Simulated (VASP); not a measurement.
# Sr in VASP: single point with r2SCAN

Aim: the single point of Sr with r2SCAN.

All numbers are computed with VASP 6.6.1; they aren't measurements. Logs are shortened: lines on timing, memory, paths and dates and some standing lists are left out, and cuts for length are marked.

**1. The cell of the first run**

The cell holds a sublattice, 2 atoms: a = 4.519 Å, b = 4.519 Å, c = 10.483 Å, α = 90.00°, β = 90.00°, γ = 90.00°.

**2. Single point, r2SCAN**

File POSCAR:

```
Sr
1.0
    4.5193828300      0.0000000000      0.0000000000
    0.0000000000      4.5193828300      0.0000000000
    0.0000000000      0.0000000000     10.4826303100
Sr
2
Direct
    0.0000000000      0.5000000000      0.7497329100
    0.5000000000      0.0000000000      0.2502670900
```

File INCAR.step1:

```
PREC = Accurate ; ENCUT = 440
ISMEAR = 0 ; SIGMA = 0.1
LREAL = F ; LASPH = T
NELM = 120 ; NBANDS = 17
GGA = PE ; ALGO = Normal
EDIFF = 1E-5 ; LWAVE = T
LCHARG = F ; GGA_COMPAT = F
```

File INCAR.step2:

```
PREC = Accurate ; ENCUT = 440
EDIFF = 1E-6 ; ISMEAR = 0
SIGMA = 0.1 ; LREAL = F
LASPH = T ; NELM = 120
ALGO = Normal ; ISIF = 2
LWAVE = F ; LCHARG = F
METAGGA = R2SCAN ; LMIXTAU = T
NBANDS = 17 ; ISTART = 1
GGA_COMPAT = F
```

File KPOINTS:

```
Automatic mesh
0
Gamma
  8 8 4
```

Potentials or basis: VASP PAW PBE potentials, release 64 (Sr_sv).

Launch:

```
> cat potpaw_PBE.64/Sr_sv/POTCAR > POTCAR
> cp INCAR.step1 INCAR
> mpirun -np 1 vasp_std > vasp.out
> cp INCAR.step2 INCAR
> mpirun -np 1 vasp_std > vasp.out
```

OUTCAR:

```text
PREC = Accurate
   ENCUT = 440
   EDIFF = 1E-6
   ISMEAR = 0
   LREAL = F
   LASPH = T
   NELM = 120
   ISIF = 2
   METAGGA = R2SCAN
   ISTART = 1

 ion  position               nearest neighbor table
   1  0.000  0.500  0.750-
   2  0.500  0.000  0.250-

  LATTYP: Found a simple tetragonal cell.
 ALAT       =     4.5193828300
 C/A-ratio  =     2.3194827047

  Lattice vectors:

 A1 = (   4.5193828300,   0.0000000000,   0.0000000000)
 A2 = (   0.0000000000,   4.5193828300,   0.0000000000)
 A3 = (   0.0000000000,   0.0000000000,  10.4826303100)

Analysis of symmetry for initial positions (statically):
=====================================================================
 Subroutine PRICEL returns:
 Original cell was already a primitive cell.

 Routine SETGRP: Setting up the symmetry group for a
 simple tetragonal supercell.

 Subroutine GETGRP returns: Found 16 space group operations
 (whereof  8 operations were pure point group operations)
 out of a pool of 16 trial point group operations.

The static configuration has the point symmetry D_2d.
 The point group associated with its full space group is D_4h.

Analysis of symmetry for dynamics (positions and initial velocities):
=====================================================================
 Subroutine PRICEL returns:
 Original cell was already a primitive cell.

 Routine SETGRP: Setting up the symmetry group for a
 simple tetragonal supercell.

 Subroutine GETGRP returns: Found 16 space group operations
 (whereof  8 operations were pure point group operations)
 out of a pool of 16 trial point group operations.

The dynamic configuration has the point symmetry D_2d.
 The point group associated with its full space group is D_4h.

 Subroutine INISYM returns: Found 16 space group operations
 (whereof  8 operations are pure point group operations),
 and found     1 'primitive' translations

----------------------------------------------------------------------------------------

                                     Primitive cell

  volume of cell :     214.1058

  direct lattice vectors                    reciprocal lattice vectors
     4.519382830  0.000000000  0.000000000     0.221269151  0.000000000  0.000000000
     0.000000000  4.519382830  0.000000000     0.000000000  0.221269151  0.000000000
     0.000000000  0.000000000 10.482630310     0.000000000  0.000000000  0.095395905

  length of vectors
     4.519382830  4.519382830 10.482630310     0.221269151  0.221269151  0.095395905

  position of ions in fractional coordinates (direct lattice)
     0.000000000  0.500000000  0.749732910
     0.500000000  0.000000000  0.250267090

  ion indices of the primitive-cell ions
   primitive index   ion index
                 1           1
                 2           2

----------------------------------------------------------------------------------------

 KPOINTS: Automatic mesh

Automatic generation of k-mesh.
 Grid dimensions read from file:
 generate k-points for:    8    8    4

 Generating k-lattice:

  Cartesian coordinates                     Fractional coordinates (reciprocal lattice)
     0.027658644  0.000000000  0.000000000     0.125000000  0.000000000  0.000000000
     0.000000000  0.027658644  0.000000000     0.000000000  0.125000000  0.000000000
     0.000000000  0.000000000  0.023848976     0.000000000  0.000000000  0.250000000

  Length of vectors
     0.027658644  0.027658644  0.023848976

  Shift w.r.t. Gamma in fractional coordinates (k-lattice)
     0.000000000  0.000000000  0.000000000

 Subroutine IBZKPT returns following result:
 ===========================================

 Found     45 irreducible k-points:

 Following reciprocal coordinates:
            Coordinates               Weight
  0.000000  0.000000  0.000000      1.000000
  0.125000  0.000000  0.000000      4.000000
  0.250000  0.000000  0.000000      4.000000
  0.375000  0.000000  0.000000      4.000000
  0.500000  0.000000  0.000000      2.000000
  0.125000  0.125000  0.000000      4.000000
[... 16 lines left out ...]
  0.375000  0.125000  0.250000     16.000000
  0.500000  0.125000  0.250000      8.000000
 [... further k-points ...]
   k-points           NKPTS =     45   k-points in BZ     NKDIM =     45   number of bands    NBANDS=     17
   number of dos      NEDOS =    301   number of ions     NIONS =      2
   total plane-waves  NPLWV =  73728
   dimension x,y,z NGX =    32 NGY =   32 NGZ =   72
   dimension x,y,z NGXF=    64 NGYF=   64 NGZF=  144
   ions per type =               2
   NGX,Y,Z   is equivalent  to a cutoff of  11.77, 11.77, 11.42 a.u.
   NGXF,Y,Z  is equivalent  to a cutoff of  23.54, 23.54, 22.84 a.u.
 SYSTEM =  unknown system
   PREC   = accura    normal or accurate (medium, high low for compatibility)
   ISTART =      1    job   : 0-new  1-cont  2-samecut
   ICHARG =      0    charge: 1-file 2-atom 10-const
   ISPIN  =      1    spin polarized calculation?
   LNONCOLLINEAR =      F non collinear calculations
   LSORBIT =      F    spin-orbit coupling
   LASPH  =      T    aspherical Exc in radial PAW
   ENCUT  =  440.0 eV  32.34 Ry    5.69 a.u.   7.73  7.73 17.93*2*pi/ulx,y,z
   NELM   =    120;   NELMIN=  2; NELMDL=  0     # of ELM steps
   EDIFF  = 0.1E-05   stopping-criterion for ELM
   LREAL  =      F    real-space projection
   EDIFFG = 0.1E-04   stopping-criterion for IOM
   NSW    =      0    number of steps for IOM
   IBRION =     -1    ionic relax: 0-MD 1-quasi-New 2-CG
   NFREE  =      0    steps in history (QN), initial steepest desc. (CG)
   ISIF   =      2    stress and relaxation
   ISYM   =      2    0-nonsym 1-usesym 2-fastsym
   POTIM  = 0.5000    time-step for ionic-motion
   TEBEG  =    0.0;   TEEND  =   0.0 temperature during run
   PSTRESS=    0.0 pullay stress
   NELECT =      20.0000    total number of electrons
   NUPDOWN=      -1.0000    fix difference up-down
   EMIN   =  10.00;   EMAX   =-10.00  energy-range for DOS
   EFERMI =   0.00;   METHOD = LEGACY
   ISMEAR =     0;   SIGMA  =   0.10  broadening in eV -4-tet -1-fermi 0-gaus
   EFERMI_NEDOS =   21; number of points for ismear=-14 and -15
   IALGO  =     38    algorithm
   IMIX   =      4    mixing-type and parameters
     AMIX     =   0.40;   BMIX     =  1.00
     AMIX_MAG =   1.60;   BMIX_MAG =  1.00
  volume/ion in A,a.u.               =     107.05       722.43
  Fermi-wavevector in a.u.,A,eV,Ry     =   0.742806  1.403700  7.507158  0.551761
  Thomas-Fermi vector in A             =   1.837772
   LORBIT       =      0    0 simple, 1 ext, 2 COOP (PROOUT), +10 PAW based schemes
   METAGGA = R2SCAN    functional components
   LHFCALC =     F    Hartree Fock is set to
   AEXX    =    0.0000 exact exchange contribution
   IVDW    =     0    specifies the selected vdW correction
   LEPSILON=     F    determine dielectric tensor
   LRPA    =     F    only Hartree local field effects (RPA)
 non-spin polarized calculation
 Gauss-broadening in eV      SIGMA  =   0.10
  energy-cutoff  :      440.00
  volume of cell :      214.11
 maximum number of plane-waves:      4520
 NGX is ok and might be reduce to    32

 number of electron      19.9999999 magnetization

 Free energy of the ion-electron system (eV)
  ---------------------------------------------------
  ext. energy  EPLUGINS =         0.00000000
  ---------------------------------------------------
  free energy    TOTEN  =       -28.68666605 eV

  energy without entropy =      -28.67146067  energy(sigma->0) =      -28.67906336

 E-fermi :  -0.1739     XC(G=0):  -5.8985

 val. band max:       -0.1964213443   @ k =   0.3750   0.2500   0.0000
 cond. band min:      -0.1654088964   @ k =   0.5000   0.2500   0.5000
 fundamental gap:      0.0310124479
 Fermi energy:        -0.1739135432

 k-point     1 :       0.0000    0.0000    0.0000
  band No.  band energies     occupation
      1     -39.4987      2.00000
      2     -39.4987      2.00000
      3     -20.8348      2.00000
      4     -20.8316      2.00000
      5     -20.7428      2.00000
      6     -20.7428      2.00000
[... 9 lines left out ...]
     16       2.6744      0.00000
     17       2.6744      0.00000

 k-point     2 :       0.1250    0.0000    0.0000
  band No.  band energies     occupation
      1     -39.4984      2.00000
      2     -39.4983      2.00000
      3     -20.8340      2.00000
      4     -20.8310      2.00000
      5     -20.7507      2.00000
      6     -20.7504      2.00000
[... 9 lines left out ...]
     16       2.4762      0.00000
     17       2.7138      0.00000

 k-point     3 :       0.2500    0.0000    0.0000
  band No.  band energies     occupation
      1     -39.4976      2.00000
      2     -39.4976      2.00000
      3     -20.8319      2.00000
      4     -20.8296      2.00000
      5     -20.7699      2.00000
      6     -20.7697      2.00000
[... 9 lines left out ...]
     16       2.2881      0.00000
     17       2.8181      0.00000

 k-point     4 :       0.3750    0.0000    0.0000
  band No.  band energies     occupation
      1     -39.4969      2.00000
      2     -39.4969      2.00000
      3     -20.8296      2.00000
      4     -20.8284      2.00000
      5     -20.7890      2.00000
      6     -20.7889      2.00000
[... 9 lines left out ...]
     16       2.1828      0.00000
     17       2.5214      0.00000
[... 343 lines left out ...]
      1     -39.4973      2.00000
      2     -39.4973      2.00000
      3     -20.8308      2.00000
      4     -20.8293      2.00000
      5     -20.7691      2.00000
      6     -20.7690      2.00000
[... 9 lines left out ...]
     16       2.2114      0.00000
     17       2.4644      0.00000

 k-point    23 :       0.3750    0.1250    0.2500
  band No.  band energies     occupation
      1     -39.4966      2.00000
      2     -39.4966      2.00000
      3     -20.8287      2.00000
      4     -20.8279      2.00000
      5     -20.7882      2.00000
      6     -20.7881      2.00000
[... 9 lines left out ...]
     16       2.1853      0.00000
     17       2.3600      0.00000

 k-point    24 :       0.5000    0.1250    0.2500
  band No.  band energies     occupation
      1     -39.4963      2.00000
      2     -39.4963      2.00000
      3     -20.8276      2.00000
      4     -20.8276      2.00000
      5     -20.7960      2.00000
      6     -20.7960      2.00000
[... 9 lines left out ...]
     16       2.0851      0.00000
     17       2.3425      0.00000

 [... further k-points ...]
[... 5 lines left out ...]
  --------------------------------------------------------------------------------------
  -------------------------------------------------------------------------------------
  Total       -1.9470842     -1.9470842     -2.9190911      0.0000000      0.0000000      0.0000000
  in kB      -14.5702428    -14.5702428    -21.8438755      0.0000000      0.0000000      0.0000000
  external PRESSURE =     -16.9947870 kB  Pullay stress =       0.0000000 kB

 VOLUME and BASIS-vectors are now :
 -----------------------------------------------------------------------------
  energy-cutoff  :      440.00
  volume of cell :      214.11
      direct lattice vectors                 reciprocal lattice vectors
     4.519382830  0.000000000  0.000000000     0.221269151  0.000000000  0.000000000
     0.000000000  4.519382830  0.000000000     0.000000000  0.221269151  0.000000000
     0.000000000  0.000000000 10.482630310     0.000000000  0.000000000  0.095395905

 POSITION                                       TOTAL-FORCE (eV/Angst)
 -----------------------------------------------------------------------------------
      0.00000      2.25969      7.85917         0.000000      0.000000     -0.002172
      2.25969      0.00000      2.62346        -0.000000      0.000000      0.002172
 -----------------------------------------------------------------------------------
    total drift:                                0.000000      0.000000      0.000000

  FREE ENERGIE OF THE ION-ELECTRON SYSTEM (eV)
  ---------------------------------------------------
  free  energy   TOTEN  =       -28.6866660533 eV

  energy  without entropy=      -28.6714606731  energy(sigma->0) =      -28.67906336
```

It took 6 min on 1 thread of Intel Xeon (Emerald Rapids), shared host; peak memory 0.35 GiB.

What came out:

```yaml
Free_energy: -28.6867 eV
Pressure: -1.7 GPa
Band_gap_on_the_k_mesh: zero (bands 10 and 11 overlap by 0.84 eV)
```

Forces in eV/Å, atoms in the order of the input:
```
Sr   0.000  0.000 -0.002
Sr   0.000  0.000  0.002
```

Levels at points of the mesh, in eV from the Fermi level:
```csv
k point,band 6,band 7,band 8,band 9,band 10,band 11,band 12,band 13,band 14,band 15
"(0.00, 0.00, 0.00)",-20.57,-20.57,-20.57,-2.86,-1.83,-0.58,0.88,1.04,1.19,2.71
"(0.50, 0.00, 0.00)",-20.62,-20.56,-20.56,-0.77,-0.77,0.30,0.30,0.55,0.55,2.28
"(0.50, 0.50, 0.00)",-20.62,-20.62,-20.62,0.20,0.20,1.11,1.11,1.37,1.37,2.17
"(0.00, 0.00, 0.50)",-20.57,-20.57,-20.57,-2.49,-2.48,0.42,0.42,0.96,0.96,3.02
"(0.50, 0.00, 0.50)",-20.62,-20.56,-20.56,-0.67,-0.67,-0.13,-0.13,0.94,0.94,2.52
"(0.50, 0.50, 0.50)",-20.62,-20.62,-20.62,0.25,0.25,1.23,1.23,1.23,1.23,1.85
```

Caveat: the PAW data sets were made with another functional, which shifts forces and pressure a little.

The gap in the log of VASP goes by the Fermi energy; the results here count the filled bands.